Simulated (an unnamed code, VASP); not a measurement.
TaF3: VASP beside the unnamed code

File INCAR:

```
SYSTEM = TaF3
PREC = Accurate
ENCUT = 520
EDIFF = 1E-6
ISMEAR = 0
SIGMA = 0.1
LREAL = .False.
LASPH = .True.
NELM = 120
ALGO = Normal
ISIF = 2
LWAVE = .False.
LCHARG = .False.
LDIPOL = .True.
IDIPOL = 3
DIPOL = 0.5 0.5 0.280
GGA = PE
NBANDS = 25
GGA_COMPAT = .False.
NELMDL = -8
```

KPOINTS

```
Automatic mesh
0
Gamma
  18 12 1
  0 0 0
```

POSCAR

```
TaF3
1.0
    2.6642109422      0.0000000000      0.0000000000
    0.0000000000      4.1389921740      0.0000000000
    0.0000000000      0.0000000000     30.3313851768
Ta F
1 3
Direct
    0.0000000000      0.0000000000      0.2802377785
    0.0000000000      0.5000000000      0.2802377785
    0.5000000000      0.0000000000      0.3339996455
    0.5000000000      0.0000000000      0.2264759114
```

Input for the unnamed code:

```yaml
crystal:
  lattice:
    - [2.6642109422, 0.0, 0.0]
    - [0.0, 4.138992174, 0.0]
    - [0.0, 0.0, 30.3313851768]
  atoms:
    - { symbol: Ta, position: [0.0, 0.0, 0.2802377785] }
    - { symbol: F, position: [0.0, 0.5, 0.2802377785] }
    - { symbol: F, position: [0.5, 0.0, 0.3339996455] }
    - { symbol: F, position: [0.5, 0.0, 0.2264759114] }
  periodic: [true, true, false]
basis:
  ecutwfc: 420
kpoints:
  mp_grid: { grid: [18, 12, 1] }
  band_path:
    path:
      - [0.0, 0.0, 0.0]
      - [0.5, 0.0, 0.0]
      - [0.5, 0.5, 0.0]
      - [0.0, 0.5, 0.0]
      - [0.0, 0.0, 0.0]
    npoints: 14
hamiltonian:
  xc: pbe
scf:
  occupations: { method: gaussian, width: 0.1 }
  n_extra_bands: 10
output:
  forces: true
  stress: true
  eigenvalues: true
  populations: true
  dos: { projected: true, de: 0.02, nscf_kmesh: { grid: [22, 15, 1] } }
  bader: true
  write_density: true
  write_potential: true
  elf: true
  volumetric_format: npy
```

Alike in both runs: task single point; functional PBE; k mesh 18 × 12 × 1; occupations gaussian, width 0.1 eV; no spin polarisation.

|  | VASP | unnamed code |
| --- | --- | --- |
| version | VASP 6.6.1 | unnamed code |
| potentials or method | VASP PAW PBE potentials, release 64 (Ta_sv_GW, F) | scalar-relativistic, plane waves, PAW |
| plane-wave cutoff (eV) | 520 | 420 |
| valence electrons in the cell | 34 | 34 |

The unnamed code gave:

```
gap on the k mesh at the Fermi level (eV) : none
rms of the force components (eV/Å)        : 0.000
```

Which values does VASP return?

gap on the k mesh at the Fermi level (eV): none; rms of the force components (eV/Å): 0.020.

Atom by atom the forces differ by 0.020 eV/Å (rms over components). A gap of «none» marks a metal or a gap that the smearing closes. The unnamed code's warnings: xc potential rough in thin density.

Neither program's run includes spin-orbit coupling.

Time and hardware:

|  | VASP | unnamed code |
| --- | --- | --- |
| wall time | not given | 112 s |
| run on | 1 core | 1 thread |
| processor | Intel Xeon Platinum 8559C (Emerald Rapids) | Arm Neoverse V2 |
| launch command | `mpirun -np 1 vasp_std > vasp.out` | `dft run input.yaml --threads 1 --pin off --max-ram 2048MiB --backend cpu --events-out ev --progress --plain --runs-dir out` |

Each time is that of a single run on a host shared with other jobs, which can slow it. A run may also have computed things that aren't shown. The unnamed code was a development build.
